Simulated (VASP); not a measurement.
# Ca (I4/mmm) in VASP: single point with LDA

Aim: the single point of Ca with LDA.

Everything below comes from runs of VASP 6.6.1. Logs are shortened: lines on timing, memory, paths and dates and some standing lists are left out, and cuts for length are marked.

## 1. The cell of the first run

The typed cell holds 1 atom: a = 3.991 Å, b = 3.991 Å, c = 3.991 Å, α = 120.00°, β = 120.00°, γ = 90.01°.

## 2. Single point, LDA

Contents of INCAR:

```
PREC = Accurate
ENCUT = 520
EDIFF = 1E-7
ISMEAR = 0
SIGMA = 0.15
LREAL = F
LASPH = T
NELM = 80
ALGO = Fast
ISIF = 2
LWAVE = F
LCHARG = T
LELF = T
LVHAR = T
NBANDS = 11
```

Contents of KPOINTS:

```
Automatic mesh
0
Gamma
  16 16 16
```

Contents of POSCAR:

```
Ca
1.0
   -1.9957135922      1.9957135922      2.8219390194
    1.9957135922     -1.9957135922      2.8219390194
    1.9957135922      1.9957135922     -2.8219390194
Ca
1
Direct
    0.0000000000      0.0000000000      0.0000000000
```

Potentials or basis: VASP PAW LDA potentials, release 64 (Ca_sv).

Command:

```
$ cat potpaw_LDA.64/Ca_sv/POTCAR > POTCAR
$ mpirun -np 1 vasp_std > vasp.out
```

OUTCAR:

```text
PREC = Accurate
   ENCUT = 520
   EDIFF = 1E-7
   ISMEAR = 0
   LREAL = F
   LASPH = T
   NELM = 80
   ISIF = 2

 ion  position               nearest neighbor table
   1  0.000  0.000  0.000-

  LATTYP: Found a body centered tetragonal cell.
 ALAT       =     3.9914271844
 C/A-ratio  =     1.4140000000

  Lattice vectors:

 A1 = (  -1.9957135922,   1.9957135922,   2.8219390194)
 A2 = (   1.9957135922,  -1.9957135922,   2.8219390194)
 A3 = (   1.9957135922,   1.9957135922,  -2.8219390194)

Analysis of symmetry for initial positions (statically):
=====================================================================
 Subroutine PRICEL returns:
 Original cell was already a primitive cell.

 Routine SETGRP: Setting up the symmetry group for a
 body centered tetragonal supercell.

 Subroutine GETGRP returns: Found 16 space group operations
 (whereof 16 operations were pure point group operations)
 out of a pool of 16 trial point group operations.

The static configuration has the point symmetry D_4h.

Analysis of symmetry for dynamics (positions and initial velocities):
=====================================================================
 Subroutine PRICEL returns:
 Original cell was already a primitive cell.

 Routine SETGRP: Setting up the symmetry group for a
 body centered tetragonal supercell.

 Subroutine GETGRP returns: Found 16 space group operations
 (whereof 16 operations were pure point group operations)
 out of a pool of 16 trial point group operations.

The dynamic configuration has the point symmetry D_4h.

 Subroutine INISYM returns: Found 16 space group operations
 (whereof 16 operations are pure point group operations),
 and found     1 'primitive' translations

----------------------------------------------------------------------------------------

                                     Primitive cell

  volume of cell :      44.9577

  direct lattice vectors                    reciprocal lattice vectors
    -1.995713592  1.995713592  2.821939019     0.000000000  0.250536952  0.177183134
     1.995713592 -1.995713592  2.821939019     0.250536952  0.000000000  0.177183134
     1.995713592  1.995713592 -2.821939019     0.250536952  0.250536952  0.000000000

  length of vectors
     3.991125820  3.991125820  3.991125820     0.306859296  0.306859296  0.354312755

  position of ions in fractional coordinates (direct lattice)
     0.000000000  0.000000000  0.000000000

  ion indices of the primitive-cell ions
   primitive index   ion index
                 1           1

----------------------------------------------------------------------------------------

 KPOINTS: Automatic mesh

Automatic generation of k-mesh.
 Grid dimensions read from file:
 generate k-points for:   16   16   16

 Generating k-lattice:

  Cartesian coordinates                     Fractional coordinates (reciprocal lattice)
     0.000000000  0.015658559  0.011073946     0.062500000 -0.000000000  0.000000000
     0.015658559  0.000000000  0.011073946    -0.000000000  0.062500000  0.000000000
     0.015658559  0.015658559  0.000000000     0.000000000  0.000000000  0.062500000

  Length of vectors
     0.019178706  0.019178706  0.022144547

  Shift w.r.t. Gamma in fractional coordinates (k-lattice)
     0.000000000  0.000000000  0.000000000

 Subroutine IBZKPT returns following result:
 ===========================================

 Found    349 irreducible k-points:

 Following reciprocal coordinates:
            Coordinates               Weight
  0.000000  0.000000  0.000000      1.000000
  0.062500  0.000000 -0.000000      8.000000
  0.125000  0.000000 -0.000000      8.000000
  0.187500  0.000000  0.000000      8.000000
  0.250000  0.000000 -0.000000      8.000000
  0.312500  0.000000 -0.000000      8.000000
[... 16 lines left out ...]
 -0.125000  0.062500  0.000000     16.000000
 -0.062500  0.062500  0.000000      4.000000
 [... further k-points ...]
   k-points           NKPTS =    349   k-points in BZ     NKDIM =    349   number of bands    NBANDS=     11
   number of dos      NEDOS =    301   number of ions     NIONS =      1
   total plane-waves  NPLWV =  27000
   dimension x,y,z NGX =    30 NGY =   30 NGZ =   30
   dimension x,y,z NGXF=    60 NGYF=   60 NGZF=   60
   ions per type =               1
   NGX,Y,Z   is equivalent  to a cutoff of  12.50, 12.50, 12.50 a.u.
   NGXF,Y,Z  is equivalent  to a cutoff of  24.99, 24.99, 24.99 a.u.
 SYSTEM =  unknown system
   PREC   = accura    normal or accurate (medium, high low for compatibility)
   ISTART =      0    job   : 0-new  1-cont  2-samecut
   ICHARG =      2    charge: 1-file 2-atom 10-const
   ISPIN  =      1    spin polarized calculation?
   LNONCOLLINEAR =      F non collinear calculations
   LSORBIT =      F    spin-orbit coupling
   LASPH  =      T    aspherical Exc in radial PAW
   ENCUT  =  520.0 eV  38.22 Ry    6.18 a.u.   7.42  7.42  7.42*2*pi/ulx,y,z
   NELM   =     80;   NELMIN=  2; NELMDL= -5     # of ELM steps
   EDIFF  = 0.1E-06   stopping-criterion for ELM
   LREAL  =      F    real-space projection
   EDIFFG = 0.1E-05   stopping-criterion for IOM
   NSW    =      0    number of steps for IOM
   IBRION =     -1    ionic relax: 0-MD 1-quasi-New 2-CG
   NFREE  =      0    steps in history (QN), initial steepest desc. (CG)
   ISIF   =      2    stress and relaxation
   ISYM   =      2    0-nonsym 1-usesym 2-fastsym
   POTIM  = 0.5000    time-step for ionic-motion
   TEBEG  =    0.0;   TEEND  =   0.0 temperature during run
   PSTRESS=    0.0 pullay stress
   NELECT =      10.0000    total number of electrons
   NUPDOWN=      -1.0000    fix difference up-down
   EMIN   =  10.00;   EMAX   =-10.00  energy-range for DOS
   EFERMI =   0.00;   METHOD = LEGACY
   ISMEAR =     0;   SIGMA  =   0.15  broadening in eV -4-tet -1-fermi 0-gaus
   EFERMI_NEDOS =   21; number of points for ismear=-14 and -15
   IALGO  =     68    algorithm
   IMIX   =      4    mixing-type and parameters
     AMIX     =   0.40;   BMIX     =  1.00
     AMIX_MAG =   1.60;   BMIX_MAG =  1.00
  volume/ion in A,a.u.               =      44.96       303.39
  Fermi-wavevector in a.u.,A,eV,Ry     =   0.991913  1.874443 13.386649  0.983891
  Thomas-Fermi vector in A             =   2.123688
   LORBIT       =      0    0 simple, 1 ext, 2 COOP (PROOUT), +10 PAW based schemes
   GGA     = CA    functional components
   LHFCALC =     F    Hartree Fock is set to
   AEXX    =    0.0000 exact exchange contribution
   IVDW    =     0    specifies the selected vdW correction
   LEPSILON=     F    determine dielectric tensor
   LRPA    =     F    only Hartree local field effects (RPA)
 non-spin polarized calculation
 RMM-DIIS sequential band-by-band and
 Gauss-broadening in eV      SIGMA  =   0.15
  energy-cutoff  :      520.00
  volume of cell :       44.96
 maximum number of plane-waves:      1243
 NGX is ok and might be reduce to    30

 number of electron      10.0000000 magnetization

 Free energy of the ion-electron system (eV)
  ---------------------------------------------------
  ext. energy  EPLUGINS =         0.00000000
  ---------------------------------------------------
  free energy    TOTEN  =        -2.15422340 eV

  energy without entropy =       -2.13779725  energy(sigma->0) =       -2.14601032

 E-fermi :   1.5452     XC(G=0):  -7.7621

 val. band max:        1.5314054309   @ k =  -0.3125  -0.4375   0.0625
 cond. band min:       1.5494373431   @ k =   0.4375   0.0625  -0.0000
 fundamental gap:      0.0180319122
 Fermi energy:         1.5452249585

 k-point     1 :       0.0000    0.0000    0.0000
  band No.  band energies     occupation
      1     -40.1717      2.00000
      2     -21.3876      2.00000
      3     -21.3876      2.00000
      4     -21.3876      2.00000
      5      -2.3647      2.00000
      6       3.6665      0.00000
      7       3.6665      0.00000
      8       3.6672      0.00000
      9       4.6500      0.00000
     10       4.6508      0.00000
     11      10.4842      0.00000

 k-point     2 :       0.0625    0.0000   -0.0000
  band No.  band energies     occupation
      1     -40.1713      2.00000
      2     -21.3920      2.00000
      3     -21.3882      2.00000
      4     -21.3882      2.00000
      5      -2.3009      2.00000
      6       3.6024      0.00000
      7       3.6909      0.00000
      8       3.6913      0.00000
      9       4.6297      0.00000
     10       4.6305      0.00000
     11      10.5532      0.00000

 k-point     3 :       0.1250    0.0000   -0.0000
  band No.  band energies     occupation
      1     -40.1701      2.00000
      2     -21.4044      2.00000
      3     -21.3899      2.00000
      4     -21.3899      2.00000
      5      -2.1117      2.00000
      6       3.4237      0.00000
      7       3.7511      0.00000
      8       3.7516      0.00000
      9       4.5873      0.00000
     10       4.5880      0.00000
     11      10.4281      0.00000

 k-point     4 :       0.1875    0.0000    0.0000
  band No.  band energies     occupation
      1     -40.1684      2.00000
      2     -21.4230      2.00000
      3     -21.3925      2.00000
      4     -21.3925      2.00000
      5      -1.8041      2.00000
      6       3.1621      0.00000
      7       3.8042      0.00000
      8       3.8048      0.00000
      9       4.5782      0.00000
     10       4.5787      0.00000
     11       9.4656      0.00000

 k-point     5 :       0.2500    0.0000   -0.0000
  band No.  band energies     occupation
      1     -40.1663      2.00000
      2     -21.4449      2.00000
      3     -21.3956      2.00000
      4     -21.3956      2.00000
      5      -1.3906      2.00000
      6       2.8466      0.00000
      7       3.7959      0.00000
      8       3.7966      0.00000
      9       4.6668      0.00000
     10       4.6671      0.00000
     11       8.4725      0.00000
[... 211 lines left out ...]
 k-point    21 :      -0.2500    0.0625    0.0000
  band No.  band energies     occupation
      1     -40.1667      2.00000
      2     -21.4380      2.00000
      3     -21.3973      2.00000
      4     -21.3950      2.00000
      5      -1.4859      2.00000
      6       2.9378      0.00000
      7       3.7950      0.00000
      8       3.8258      0.00000
      9       4.4718      0.00000
     10       4.7672      0.00000
     11       8.8238      0.00000

 k-point    22 :      -0.1875    0.0625    0.0000
  band No.  band energies     occupation
      1     -40.1687      2.00000
      2     -21.4175      2.00000
      3     -21.3941      2.00000
      4     -21.3922      2.00000
      5      -1.8643      2.00000
      6       3.2234      0.00000
      7       3.8084      0.00000
      8       3.8090      0.00000
      9       4.4179      0.00000
     10       4.6938      0.00000
     11       9.8445      0.00000

 k-point    23 :      -0.1250    0.0625    0.0000
  band No.  band energies     occupation
      1     -40.1702      2.00000
      2     -21.4011      2.00000
      3     -21.3912      2.00000
      4     -21.3903      2.00000
      5      -2.1323      2.00000
      6       3.4480      0.00000
      7       3.7502      0.00000
      8       3.7520      0.00000
      9       4.4819      0.00000
     10       4.6809      0.00000
     11      10.6524      0.00000

 k-point    24 :      -0.0625    0.0625    0.0000
  band No.  band energies     occupation
      1     -40.1711      2.00000
      2     -21.3918      2.00000
      3     -21.3892      2.00000
      4     -21.3892      2.00000
      5      -2.2796      2.00000
      6       3.5834      0.00000
      7       3.6995      0.00000
      8       3.7001      0.00000
      9       4.5707      0.00000
     10       4.6725      0.00000
     11      10.5849      0.00000

 [... further k-points ...]
[... 5 lines left out ...]
  --------------------------------------------------------------------------------------
  -------------------------------------------------------------------------------------
  Total       -0.6919385     -0.6919385     -0.6916656      0.0000000     -0.0000000      0.0000000
  in kB      -24.6589174    -24.6589174    -24.6491934      0.0000000     -0.0000000      0.0000000
  external PRESSURE =     -24.6556761 kB  Pullay stress =       0.0000000 kB

 VOLUME and BASIS-vectors are now :
 -----------------------------------------------------------------------------
  energy-cutoff  :      520.00
  volume of cell :       44.96
      direct lattice vectors                 reciprocal lattice vectors
    -1.995713592  1.995713592  2.821939019     0.000000000  0.250536952  0.177183134
     1.995713592 -1.995713592  2.821939019     0.250536952  0.000000000  0.177183134
     1.995713592  1.995713592 -2.821939019     0.250536952  0.250536952  0.000000000

 POSITION                                       TOTAL-FORCE (eV/Angst)
 -----------------------------------------------------------------------------------
      0.00000      0.00000      0.00000        -0.000000      0.000000      0.000000
 -----------------------------------------------------------------------------------
    total drift:                               -0.000000     -0.000000      0.000000

  FREE ENERGIE OF THE ION-ELECTRON SYSTEM (eV)
  ---------------------------------------------------
  free  energy   TOTEN  =        -2.1542233961 eV

  energy  without entropy=       -2.1377972496  energy(sigma->0) =       -2.14601032
```

It took 4.1 min on 1 thread of Intel Xeon 8481C, shared host; peak memory 0.28 GiB.

What came out:

| Quantity | Value |
| --- | --- |
| Free energy | -2.1542 eV |
| Pressure | -2.5 GPa |
| Band gap on the k mesh | zero (bands 5 and 6 overlap by 0.36 eV) |
